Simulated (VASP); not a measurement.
# VO2 (P4_2/mnm) in VASP: notebook, part 2 of 2

VASP 6.6.1. Earlier steps stand in the parts before.

### 3 Single point, BLYP+D3(BJ), collinear spin, ferromagnetic start

This run uses another cell than the first one, of 9.84 Å³/atom.

File INCAR:

```
SYSTEM = VO2
AGGAC = 1.0 ; AGGAX = 1.0
ALDAC = 0.0 ; ALDAX = 1.0
ALGO = Normal ; EDIFF = 1E-6
ENCUT = 600 ; GGA = B5
GGA_COMPAT = .FALSE. ; ISIF = 2
ISMEAR = -1 ; ISPIN = 2
IVDW = 12 ; LASPH = .TRUE.
LCHARG = .FALSE. ; LMAXMIX = 4
LORBIT = 11 ; LREAL = .FALSE.
LWAVE = .FALSE. ; MAGMOM = 2 2 0 0 0 0
NBANDS = 38 ; NELM = 200
PREC = Accurate ; SIGMA = 0.05
VDW_A1 = 0.4298 ; VDW_A2 = 4.2359
VDW_S6 = 1.0 ; VDW_S8 = 2.6996
```

File KPOINTS:

```
k-points
0
G
  6 6 9
  0 0 0
```

File POSCAR:

```
VO2
1.0
    4.5582256823      0.0000000000      0.0000000000
    0.0000000000      4.5582256823      0.0000000000
    0.0000000000      0.0000000000      2.8418878140
V O
2 4
Direct
    0.5000000000      0.5000000000      0.5000000000
    0.0000000000      0.0000000000      0.0000000000
    0.2007214876      0.7992785124      0.5000000000
    0.7992785124      0.2007214876      0.5000000000
    0.7007214876      0.7007214876      0.0000000000
    0.2992785124      0.2992785124      0.0000000000
```

Potentials or basis: VASP PAW PBE potentials, release 64 (V_sv, O).

The run is started by

```bash
$ cat potpaw_PBE.64/V_sv/POTCAR potpaw_PBE.64/O/POTCAR > POTCAR
$ mpirun -np 1 vasp_std > vasp.out
```

OUTCAR:

```text
SYSTEM = VO2
   EDIFF = 1E-6
   ENCUT = 600
   GGA = B5
   ISIF = 2
   ISMEAR = -1
   ISPIN = 2
   IVDW = 12
   LASPH = .TRUE.
   LORBIT = 11
   LREAL = .FALSE.
   NELM = 200
   PREC = Accurate
 IVDW          = 12

 ion  position               nearest neighbor table
   1  0.500  0.500  0.500-   5 1.92   6 1.92   5 1.92   6 1.92   3 1.93   4 1.93
   2  0.000  0.000  0.000-   3 1.92   4 1.92   3 1.92   4 1.92   5 1.93   6 1.93
   3  0.201  0.799  0.500-   2 1.92   2 1.92   1 1.93
   4  0.799  0.201  0.500-   2 1.92   2 1.92   1 1.93
   5  0.701  0.701  0.000-   1 1.92   1 1.92   2 1.93
   6  0.299  0.299  0.000-   1 1.92   1 1.92   2 1.93

  LATTYP: Found a simple tetragonal cell.
 ALAT       =     4.5582256823
 C/A-ratio  =     0.6234636045

  Lattice vectors:

 A1 = (   4.5582256823,   0.0000000000,   0.0000000000)
 A2 = (   0.0000000000,   4.5582256823,   0.0000000000)
 A3 = (   0.0000000000,   0.0000000000,   2.8418878140)

[... 2144 lines left out ...]
  -------------------------------------------------------------------------------------
  Total       0.26946     0.26946     0.42169    -0.00000     0.00000     0.00000
  in kB       7.31155     7.31155    11.44204    -0.00000     0.00000     0.00000
  external pressure =        8.69 kB  Pullay stress =        0.00 kB

 VOLUME and BASIS-vectors are now :
 -----------------------------------------------------------------------------
  energy-cutoff  :      600.00
  volume of cell :       59.05
      direct lattice vectors                 reciprocal lattice vectors
     4.558225682  0.000000000  0.000000000     0.219383609  0.000000000  0.000000000
     0.000000000  4.558225682  0.000000000     0.000000000  0.219383609  0.000000000
     0.000000000  0.000000000  2.841887814     0.000000000  0.000000000  0.351878774

 POSITION                                       TOTAL-FORCE (eV/Angst)
 -----------------------------------------------------------------------------------
      2.27911      2.27911      1.42094        -0.000000     -0.000000      0.000000
      0.00000      0.00000      0.00000        -0.000000     -0.000000      0.000000
      0.91493      3.64329      1.42094         0.022503     -0.022503      0.000000
      3.64329      0.91493      1.42094        -0.022503      0.022503      0.000000
      3.19405      3.19405      0.00000         0.022503      0.022503      0.000000
      1.36418      1.36418      0.00000        -0.022503     -0.022503      0.000000
 -----------------------------------------------------------------------------------
    total drift:                                0.000000      0.000000      0.000000

  FREE ENERGIE OF THE ION-ELECTRON SYSTEM (eV)
  ---------------------------------------------------
  free  energy   TOTEN  =       -52.6582513154 eV

  energy  without entropy=      -52.6347117714  energy(sigma->0) =      -52.64648154

 total charge

# of ion       s       p       d       tot
------------------------------------------
    1        2.279   6.334   2.916  11.529
    2        2.279   6.334   2.916  11.529
    3        1.563   3.495   0.000   5.058
    4        1.563   3.495   0.000   5.058
    5        1.563   3.495   0.000   5.058
    6        1.563   3.495   0.000   5.058
--------------------------------------------------
tot         10.811  26.648   5.833  43.292

 magnetization (x)

# of ion       s       p       d       tot
------------------------------------------
    1        0.011   0.010   1.009   1.030
    2        0.011   0.010   1.009   1.030
    3       -0.001  -0.041   0.000  -0.043
    4       -0.001  -0.041   0.000  -0.043
    5       -0.001  -0.041   0.000  -0.043
    6       -0.001  -0.041   0.000  -0.043
--------------------------------------------------
tot          0.017  -0.146   2.018   1.889
```

stdout:

```text
POSCAR found type information on POSCAR V O
 POSCAR found :  2 types and       6 ions
 scaLAPACK will be used
 -----------------------------------------------------------------------------
|                                                                             |
|                                                                             |
|     You enforced a specific xc type in the INCAR file but a different       |
|     I HOPE YOU KNOW WHAT YOU ARE DOING!                                     |
|                                                                             |
 -----------------------------------------------------------------------------

 LDA part: xc-table for (Slater(with rela. corr.)+VWN5), standard interpolation
 POSCAR, INCAR and KPOINTS ok, starting setup
 FFT: planning ... GRIDC
 FFT: planning ... GRID_SOFT
 FFT: planning ... GRID
 WAVECAR not read
 entering main loop
```

Wall time 3.5 min (1 thread of Oxide Virtual Turin-like, shared host); peak memory 0.3 GiB.

What came out:

| Item | Value |
| --- | --- |
| Free energy | -52.6583 eV |
| Pressure | 0.9 GPa |
| Largest force | 0.032 eV/Å |
| Band gap on the k mesh | zero (filled and empty bands overlap) |
| Net moment | 1.99 μB per cell |
| Site moments | V +1.03; O -0.04 μB |
| Valence electrons inside the program's atomic spheres | V 11.53; O 5.06 |
| Dispersion energy per atom | -0.519 eV |

Forces on the atoms (eV/Å):
```
V    0.000  0.000  0.000
V    0.000  0.000  0.000
O    0.023 -0.023  0.000
O   -0.023  0.023  0.000
O    0.023  0.023  0.000
O   -0.023 -0.023  0.000
```

Caveat: the PAW data sets were made with another functional, which shifts forces and pressure a little; semilocal functionals often make such compounds metallic where correlation or magnetic order opens a gap, which also shifts bond lengths. With open d or f shells a metallic result of BLYP can be an artefact of self-interaction; +U or a hybrid may open a gap.

### 4 Single point, BLYP, collinear spin, ferromagnetic start

This run uses another cell than the first one, of 10.51 Å³/atom.

File INCAR:

```
SYSTEM = VO2
PREC = Accurate
ENCUT = 600
EDIFF = 1E-6
ISMEAR = -1
SIGMA = 0.05
LREAL = .FALSE.
LASPH = .TRUE.
NELM = 200
ALGO = Normal
ISIF = 2
LWAVE = .FALSE.
LCHARG = .TRUE.
ISPIN = 2
MAGMOM = 2 2 0 0 0 0
LORBIT = 11
LMAXMIX = 4
GGA = B5
ALDAX = 1.0
AGGAX = 1.0
AGGAC = 1.0
ALDAC = 0.0
LELF = .TRUE.
LVHAR = .TRUE.
NBANDS = 38
GGA_COMPAT = .FALSE.
```

File KPOINTS:

```
Automatic mesh
0
G
  6 6 9
  0 0 0
```

File POSCAR:

```
VO2
1.0
    4.5370519355      0.0000000000      0.0000000000
    0.0000000000      4.5370519355      0.0000000000
    0.0000000000      0.0000000000      3.0646125081
V O
2 4
Direct
    0.5000000000      0.5000000000      0.5000000000
    0.0000000000      0.0000000000      0.0000000000
    0.2003580000      0.7996420000      0.5000000000
    0.7996420000      0.2003580000      0.5000000000
    0.7003580000      0.7003580000      0.0000000000
    0.2996420000      0.2996420000      0.0000000000
```

The run is started by

```bash
$ cat potpaw_PBE.64/V_sv/POTCAR potpaw_PBE.64/O/POTCAR > POTCAR
$ mpirun -np 1 vasp_std > vasp.out
```

Run time: 8.1 min. Hardware: 1 thread of Oxide Virtual Turin-like, shared host; peak memory 0.29 GiB.

The run converged. Its results:

```yaml
Free_energy: -49.3857 eV
Pressure: -6.2 GPa
Largest_force: 0.218 eV/Å
Band_gap_on_the_k_mesh: zero (filled and empty bands overlap)
Net_moment: 2.00 μB per cell
Site_moments: V +1.08; O -0.06 μB
Valence_electrons_inside_the_program's_atomic_spheres: V 11.35; O 5.02
```

Forces on the atoms (eV/Å):
```
V    0.000  0.000  0.000
V    0.000  0.000  0.000
O   -0.154  0.154  0.000
O    0.154 -0.154  0.000
O   -0.154 -0.154  0.000
O    0.154  0.154  0.000
```

Stress tensor (GPa, compression positive):
```
 -0.99   0.00   0.00
  0.00  -0.99   0.00
  0.00   0.00 -16.60
```

Levels at points of the mesh, in eV from the Fermi level:
Spin up:
```tsv
k point	band 23	band 24	band 25	band 26	band 27	band 28	band 29	band 30
(0.00, 0.00, 0.00)	-1.48	-0.97	-0.75	-0.46	-0.29	-0.28	-0.28	1.78
(0.50, 0.00, 0.00)	-1.70	-1.70	-0.14	-0.14	0.40	0.40	0.93	0.93
(0.50, 0.50, 0.00)	-2.28	-2.28	-0.69	-0.69	-0.25	-0.25	1.31	1.31
```
Spin down:
| k point | band 20 | band 21 | band 22 | band 23 | band 24 | band 25 | band 26 | band 27 | band 28 | band 29 |
| --- | --- | --- | --- | --- | --- | --- | --- | --- | --- | --- |
| (0.00, 0.00, 0.00) | -3.54 | -1.98 | -1.60 | -1.60 | -1.15 | 0.64 | 0.74 | 0.78 | 0.82 | 0.82 |
| (0.50, 0.00, 0.00) | -4.19 | -3.09 | -3.09 | -1.84 | -1.84 | 1.17 | 1.17 | 1.43 | 1.43 | 1.79 |
| (0.50, 0.50, 0.00) | -3.17 | -2.73 | -2.73 | -2.35 | -2.35 | 0.63 | 0.63 | 0.85 | 0.85 | 2.05 |

Caveat: the stress differs along the axes, from -17 to -1 GPa; the PAW data sets were made with another functional, which shifts forces and pressure a little; semilocal functionals often make such compounds metallic where correlation or magnetic order opens a gap, which also shifts bond lengths. With open d or f shells a metallic result of BLYP can be an artefact of self-interaction; +U or a hybrid may open a gap.

### 5 Overview

```csv
level,cell,gap on the mesh (eV),pressure (GPa),moment (μB),largest force (eV/Å)
PBEsol+D3(BJ),"a = 4.415, b = 4.415, c = 2.982 Å, 6 atoms, atomic positions A",none,-5.8,2.00,0.26
BLYP+D3(BJ),"a = 4.558, b = 4.558, c = 2.842 Å, 6 atoms, atomic positions B",none,0.9,1.99,0.03
BLYP,"a = 4.537, b = 4.537, c = 3.065 Å, 6 atoms, atomic positions A",none,-6.2,2.00,0.22
```

Alike in all rows: task single point; potentials or basis VASP PAW PBE potentials, release 64 (V_sv, O); spin collinear, ferromagnetic start; k mesh 6 × 6 × 9; cutoff (eV) 600; smearing fermi-dirac 0.05 eV.

Caveats: the PAW data sets were made with another functional, which shifts forces and pressure a little; semilocal functionals often make such compounds metallic where correlation or magnetic order opens a gap, which also shifts bond lengths; the stress differs along the axes, from -20 to 1 GPa (at least some runs); the stress differs along the axes, from -17 to -1 GPa (at least some runs).

Absolute energies hang on the potentials; compare differences alone.
